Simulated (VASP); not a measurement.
# Rh: single point with PBEsol

Crystal: Rh.

```
CELL_PARAMETERS angstrom
2.70838 0.00000 -0.00011
-1.35419 2.34553 0.00000
1.35411 0.78179 2.16799
ATOMIC_POSITIONS crystal
Rh 0.00000 0.00000 0.00000
```

* Program: VASP 6.6.1
* Task: single point
* Functional: PBEsol
* Potentials or basis: VASP PAW PBE potentials, release 64 (Rh_pv)
* Cutoff: 520 eV
* k mesh: 15 × 15 × 16
* Occupations: gaussian, width 0.1 eV
* Spin: no spin polarisation

```
Pressure               : -5.6 GPa
Band gap on the k mesh : zero (an odd number of electrons rules out a gap without spin polarisation)
```

Stress tensor (GPa, compression positive):
```
-8.21  0.04  0.00
 0.04 -8.26  0.00
 0.00  0.00 -0.24
```

Levels at points of the mesh, in eV from the Fermi level:
```tsv
k point	band 4	band 5	band 6	band 7	band 8	band 9	band 10	band 11
(0.00, 0.00, 0.00)	-8.05	-3.18	-3.18	-2.93	-0.98	-0.98	15.93	20.36
(0.00, 0.00, 0.50)	-6.15	-3.20	-3.20	0.61	0.62	0.85	8.87	15.27
```

Run time: 100 s on 1 thread of Intel(R) Xeon(R) 6975P-C (Granite Rapids), on a shared host, peak memory 0.39 GiB.

Caveat: the stress differs along the axes, from -8 to -0 GPa; the PAW data sets were made with another functional, which shifts forces and pressure a little.
